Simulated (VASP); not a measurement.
# LuBe2IO4 (P4/mmm) in VASP: single point with PBE

Aim: the single point of LuBe2IO4 with PBE.

All numbers are computed with VASP 6.6.1; they aren't measurements. Logs are shortened: lines on timing, memory, paths and dates and some standing lists are left out, and cuts for length are marked.

**1. The cell of the first run**

It takes space group P4/mmm (No. 123, tetragonal). The conventional cell has a = 3.464 Å, b = 3.464 Å, c = 8.540 Å, α = 90.00°, β = 90.00°, γ = 90.00°. Be (site symmetry 4mm) has 4 O at 2.00 Å within 2.7 Å. Within 4.3 Å of I (site symmetry 4/mmm) lie 8 Be at 3.21 Å and 4 I at 3.46 Å and 8 O at 3.53 Å and 2 Lu at 4.27 Å. O (site symmetry 2mm) has 2 Be at 2.00 Å and 2 Lu at 2.10 Å and 5 O at 2.39 to 2.45 Å within 2.7 Å. Within 2.8 Å of Lu (site symmetry 4/mmm) lie 8 O at 2.10 Å.

**2. Single point, PBE**

Input file POSCAR:

```
LuBe2IO4
1.0
    3.4640560000      0.0000000000      0.0000000000
    0.0000000000      3.4640560000      0.0000000000
    0.0000000000      0.0000000000      8.5400370000
Be I O Lu
2 1 4 1
Direct
    0.5000000000      0.5000000000      0.7428000000
    0.5000000000      0.5000000000      0.2572000000
    0.0000000000      0.0000000000      0.5000000000
    0.5000000000      0.0000000000      0.8600000000
    0.0000000000      0.5000000000      0.8600000000
    0.5000000000      0.0000000000      0.1400000000
    0.0000000000      0.5000000000      0.1400000000
    0.0000000000      0.0000000000      0.0000000000
```

Input file INCAR.step1:

```
SYSTEM = LuBe2IO4
PREC = Accurate ; ENCUT = 520
EDIFF = 1E-6 ; ISMEAR = 0
SIGMA = 0.0138 ; LREAL = .FALSE.
LASPH = .TRUE. ; NELM = 120
ALGO = Normal ; ISIF = 2
LWAVE = .FALSE. ; LCHARG = .TRUE.
GGA = PE ; NBANDS = 40
GGA_COMPAT = .FALSE. ; NEDOS = 2001
LORBIT = 11
```

Input file KPOINTS.step1:

```
regular mesh
0
G
  7 7 3
  0 0 0
```

Input file INCAR.step2:

```
SYSTEM = LuBe2IO4
PREC = Accurate ; ENCUT = 520
EDIFF = 1E-6 ; ISMEAR = -5
SIGMA = 0.0138 ; LREAL = .FALSE.
LASPH = .TRUE. ; NELM = 120
ALGO = Normal ; ISIF = 2
LWAVE = .FALSE. ; LCHARG = .FALSE.
GGA = PE ; LORBIT = 11
NEDOS = 1001 ; ICHARG = 11
GGA_COMPAT = .FALSE.
```

Input file KPOINTS.step2:

```
regular mesh
0
G
  11 11 5
  0 0 0
```

Potentials or basis: VASP PAW PBE potentials, release 64 (Be, I, O, Lu).

Run with:

```console
$ cat potpaw_PBE.64/Be/POTCAR potpaw_PBE.64/I/POTCAR potpaw_PBE.64/O/POTCAR potpaw_PBE.64/Lu/POTCAR > POTCAR
$ cp INCAR.step1 INCAR
$ cp KPOINTS.step1 KPOINTS
$ mpirun -np 1 vasp_std > vasp.out
$ cp INCAR.step2 INCAR
$ cp KPOINTS.step2 KPOINTS
$ mpirun -np 1 vasp_std > vasp.out
```

OUTCAR:

```text
SYSTEM = LuBe2IO4
   PREC = Accurate
   ENCUT = 520
   EDIFF = 1E-6
   ISMEAR = -5
   LREAL = .FALSE.
   LASPH = .TRUE.
   NELM = 120
   ISIF = 2
   GGA = PE
   LORBIT = 11
   ICHARG = 11

 ion  position               nearest neighbor table
   1  0.500  0.500  0.743-   4 2.00   5 2.00   4 2.00   5 2.00
   2  0.500  0.500  0.257-   6 2.00   7 2.00   6 2.00   7 2.00
   3  0.000  0.000  0.500-
   4  0.500  0.000  0.860-   1 2.00   1 2.00   8 2.10   8 2.10
   5  0.000  0.500  0.860-   1 2.00   1 2.00   8 2.10   8 2.10
   6  0.500  0.000  0.140-   2 2.00   2 2.00   8 2.10   8 2.10
   7  0.000  0.500  0.140-   2 2.00   2 2.00   8 2.10   8 2.10
   8  0.000  0.000  0.000-   4 2.10   5 2.10   6 2.10   7 2.10   5 2.10   7 2.10   4 2.10   6 2.10

  LATTYP: Found a simple tetragonal cell.
 ALAT       =     3.4640560000
 C/A-ratio  =     2.4653287938

  Lattice vectors:

 A1 = (   3.4640560000,   0.0000000000,   0.0000000000)
 A2 = (   0.0000000000,   3.4640560000,   0.0000000000)
 A3 = (   0.0000000000,   0.0000000000,   8.5400370000)

Analysis of symmetry for initial positions (statically):
=====================================================================
 Subroutine PRICEL returns:
 Original cell was already a primitive cell.

 Routine SETGRP: Setting up the symmetry group for a
 simple tetragonal supercell.

 Subroutine GETGRP returns: Found 16 space group operations
 (whereof 16 operations were pure point group operations)
 out of a pool of 16 trial point group operations.

The static configuration has the point symmetry D_4h.

Analysis of symmetry for dynamics (positions and initial velocities):
=====================================================================
 Subroutine PRICEL returns:
 Original cell was already a primitive cell.

 Routine SETGRP: Setting up the symmetry group for a
 simple tetragonal supercell.

 Subroutine GETGRP returns: Found 16 space group operations
 (whereof 16 operations were pure point group operations)
 out of a pool of 16 trial point group operations.

The dynamic configuration has the point symmetry D_4h.

 Subroutine INISYM returns: Found 16 space group operations
 (whereof 16 operations are pure point group operations),
 and found     1 'primitive' translations

----------------------------------------------------------------------------------------

                                     Primitive cell

  volume of cell :     102.4777

  direct lattice vectors                    reciprocal lattice vectors
     3.464056000  0.000000000  0.000000000     0.288678936  0.000000000  0.000000000
     0.000000000  3.464056000  0.000000000     0.000000000  0.288678936  0.000000000
     0.000000000  0.000000000  8.540037000     0.000000000  0.000000000  0.117095511

  length of vectors
     3.464056000  3.464056000  8.540037000     0.288678936  0.288678936  0.117095511

  position of ions in fractional coordinates (direct lattice)
     0.500000000  0.500000000  0.742800000
     0.500000000  0.500000000  0.257200000
     0.000000000  0.000000000  0.500000000
     0.500000000  0.000000000  0.860000000
     0.000000000  0.500000000  0.860000000
     0.500000000  0.000000000  0.140000000
     0.000000000  0.500000000  0.140000000
     0.000000000  0.000000000  0.000000000

  ion indices of the primitive-cell ions
   primitive index   ion index
                 1           1
                 2           2
                 3           3
                 4           4
                 5           5
                 6           6
                 7           7
                 8           8

----------------------------------------------------------------------------------------

 KPOINTS: regular mesh

Automatic generation of k-mesh.
 Grid dimensions read from file:
 generate k-points for:   11   11    5

 Generating k-lattice:

  Cartesian coordinates                     Fractional coordinates (reciprocal lattice)
     0.026243540  0.000000000  0.000000000     0.090909091  0.000000000  0.000000000
     0.000000000  0.026243540  0.000000000     0.000000000  0.090909091  0.000000000
     0.000000000  0.000000000  0.023419102     0.000000000  0.000000000  0.200000000

  Length of vectors
     0.026243540  0.026243540  0.023419102

  Shift w.r.t. Gamma in fractional coordinates (k-lattice)
     0.000000000  0.000000000  0.000000000

 TETIRR: Found    891 inequivalent tetrahedra from     3630

 Subroutine IBZKPT returns following result:
 ===========================================

 Found     63 irreducible k-points:

 Following reciprocal coordinates:
            Coordinates               Weight
  0.000000  0.000000  0.000000      1.000000
  0.090909  0.000000  0.000000      4.000000
  0.181818  0.000000  0.000000      4.000000
  0.272727  0.000000  0.000000      4.000000
  0.363636  0.000000  0.000000      4.000000
  0.454545  0.000000  0.000000      4.000000
[... 16 lines left out ...]
  0.090909  0.000000  0.200000      8.000000
  0.181818  0.000000  0.200000      8.000000
 [... further k-points ...]
   k-points           NKPTS =     63   k-points in BZ     NKDIM =     63   number of bands    NBANDS=     36
   number of dos      NEDOS =   1001   number of ions     NIONS =      8
   total plane-waves  NPLWV =  50176
   dimension x,y,z NGX =    28 NGY =   28 NGZ =   64
   dimension x,y,z NGXF=    56 NGYF=   56 NGZF=  128
   ions per type =               2   1   4   1
   NGX,Y,Z   is equivalent  to a cutoff of  13.44, 13.44, 12.46 a.u.
   NGXF,Y,Z  is equivalent  to a cutoff of  26.88, 26.88, 24.92 a.u.
 SYSTEM =  LuBe2IO4
   PREC   = accura    normal or accurate (medium, high low for compatibility)
   ISTART =      0    job   : 0-new  1-cont  2-samecut
   ICHARG =     11    charge: 1-file 2-atom 10-const
   ISPIN  =      1    spin polarized calculation?
   LNONCOLLINEAR =      F non collinear calculations
   LSORBIT =      F    spin-orbit coupling
   LASPH  =      T    aspherical Exc in radial PAW
   ENCUT  =  520.0 eV  38.22 Ry    6.18 a.u.   6.44  6.44 15.88*2*pi/ulx,y,z
   NELM   =    120;   NELMIN=  2; NELMDL=  0     # of ELM steps
   EDIFF  = 0.1E-05   stopping-criterion for ELM
   LREAL  =      F    real-space projection
   EDIFFG = 0.1E-04   stopping-criterion for IOM
   NSW    =      0    number of steps for IOM
   IBRION =     -1    ionic relax: 0-MD 1-quasi-New 2-CG
   NFREE  =      0    steps in history (QN), initial steepest desc. (CG)
   ISIF   =      2    stress and relaxation
   ISYM   =      2    0-nonsym 1-usesym 2-fastsym
   POTIM  = 0.5000    time-step for ionic-motion
   TEBEG  =    0.0;   TEEND  =   0.0 temperature during run
   PSTRESS=    0.0 pullay stress
   NELECT =      60.0000    total number of electrons
   NUPDOWN=      -1.0000    fix difference up-down
   EMIN   =  10.00;   EMAX   =-10.00  energy-range for DOS
   EFERMI =   0.00;   METHOD = LEGACY
   ISMEAR =    -5;   SIGMA  =   0.01  broadening in eV -4-tet -1-fermi 0-gaus
   EFERMI_NEDOS =   21; number of points for ismear=-14 and -15
   IALGO  =     38    algorithm
   IMIX   =      4    mixing-type and parameters
     AMIX     =   0.40;   BMIX     =  1.00
     AMIX_MAG =   1.60;   BMIX_MAG =  1.00
  volume/ion in A,a.u.               =      12.81        86.44
  Fermi-wavevector in a.u.,A,eV,Ry     =   1.369563  2.588099 25.520492  1.875703
  Thomas-Fermi vector in A             =   2.495427
   LORBIT       =     11    0 simple, 1 ext, 2 COOP (PROOUT), +10 PAW based schemes
   GGA     = PE    functional components
   LHFCALC =     F    Hartree Fock is set to
   AEXX    =    0.0000 exact exchange contribution
   IVDW    =     0    specifies the selected vdW correction
   LEPSILON=     F    determine dielectric tensor
   LRPA    =     F    only Hartree local field effects (RPA)
 non-spin polarized calculation
 Fermi weights with tetrahedron method with Bloechl corrections
  energy-cutoff  :      520.00
  volume of cell :      102.48
 maximum number of plane-waves:      2796
 NGX is ok and might be reduce to    28

 number of electron      59.9999955 magnetization

 Free energy of the ion-electron system (eV)
  ---------------------------------------------------
  ext. energy  EPLUGINS =         0.00000000
  ---------------------------------------------------
  free energy    TOTEN  =       -42.65109819 eV

  energy without entropy =      -42.65109819  energy(sigma->0) =      -42.65109819

 E-fermi :   3.8015     XC(G=0): -10.6234

 val. band max:        3.8209889475   @ k =   0.0909   0.0000   0.4000
 cond. band min:       3.8102243677   @ k =   0.0909   0.0909   0.0000
 fundamental gap:     -0.0107645798
 Fermi energy:         3.8015030156

 k-point     1 :       0.0000    0.0000    0.0000
  band No.  band energies     occupation
      1     -49.1220      2.00000
      2     -20.5578      2.00000
      3     -19.9042      2.00000
      4     -19.9042      2.00000
      5     -14.6700      2.00000
      6     -12.7666      2.00000
[... 28 lines left out ...]
     35      10.0119      0.00000
     36      10.5252      0.00000

 k-point     2 :       0.0909    0.0000    0.0000
  band No.  band energies     occupation
      1     -49.1207      2.00000
      2     -20.5366      2.00000
      3     -19.9913      2.00000
      4     -19.9014      2.00000
      5     -14.5705      2.00000
      6     -12.7811      2.00000
[... 850 lines left out ...]
 k-point    24 :       0.1818    0.0000    0.2000
  band No.  band energies     occupation
      1     -49.1174      2.00000
      2     -20.4787      2.00000
      3     -20.2094      2.00000
      4     -19.8938      2.00000
      5     -14.3207      2.00000
      6     -12.8379      2.00000
[... 28 lines left out ...]
     35      10.7247      0.00000
     36      11.3781      0.00000

 [... further k-points ...]

------------------------ aborting loop because EDIFF is reached ----------------------------------------

  FORCE on cell =-STRESS in cart. coord.  units (eV):
  Direction    XX          YY          ZZ          XY          YZ          ZX
  --------------------------------------------------------------------------------------
  -------------------------------------------------------------------------------------
  Total       -2.0077737     -2.0077737     -4.0021793      0.0000000      0.0000000      0.0000000
  in kB      -31.3903228    -31.3903228    -62.5716432      0.0000000      0.0000000      0.0000000
  external PRESSURE =     -41.7840963 kB  Pullay stress =       0.0000000 kB

 VOLUME and BASIS-vectors are now :
 -----------------------------------------------------------------------------
  energy-cutoff  :      520.00
  volume of cell :      102.48
      direct lattice vectors                 reciprocal lattice vectors
     3.464056000  0.000000000  0.000000000     0.288678936  0.000000000  0.000000000
     0.000000000  3.464056000  0.000000000     0.000000000  0.288678936  0.000000000
     0.000000000  0.000000000  8.540037000     0.000000000  0.000000000  0.117095511

 POSITION                                       TOTAL-FORCE (eV/Angst)
 -----------------------------------------------------------------------------------
      1.73203      1.73203      6.34354        -0.000000     -0.000000      4.179724
      1.73203      1.73203      2.19650        -0.000000     -0.000000     -4.179724
      0.00000      0.00000      4.27002        -0.000000     -0.000000      0.000000
      1.73203      0.00000      7.34443         0.000000     -0.000000     -4.860424
      0.00000      1.73203      7.34443         0.000000      0.000000     -4.860424
      1.73203      0.00000      1.19561        -0.000000     -0.000000      4.860424
      0.00000      1.73203      1.19561        -0.000000      0.000000      4.860424
      0.00000      0.00000      0.00000        -0.000000     -0.000000      0.000000
 -----------------------------------------------------------------------------------
    total drift:                                0.000000     -0.000000      0.000000

  FREE ENERGIE OF THE ION-ELECTRON SYSTEM (eV)
  ---------------------------------------------------
  free  energy   TOTEN  =       -42.6510981872 eV

  energy  without entropy=      -42.6510981872  energy(sigma->0) =      -42.65109819

 total charge

# of ion       s       p       d       f       tot
--------------------------------------------------
    1        0.257   0.346   0.000   0.000   0.603
    2        0.257   0.346   0.000   0.000   0.603
    3        1.537   2.784   0.027   0.000   4.348
    4        1.585   3.409   0.000   0.000   4.993
    5        1.585   3.409   0.000   0.000   4.993
    6        1.585   3.409   0.000   0.000   4.993
    7        1.585   3.409   0.000   0.000   4.993
    8        2.285   6.275   1.334  14.214  24.109
--------------------------------------------------
tot         10.674  23.387   1.361  14.214  49.636
```

It took 4.1 min on 1 thread of Intel Xeon 8481C, shared host; peak memory 0.39 GiB.

Results:

```yaml
Valence_electrons_inside_the_program's_atomic_spheres: Be 0.60; I 4.35; O 4.99; Lu 24.11
```

Caveat: spin-orbit coupling is left out, which moves the levels of the heavy elements.
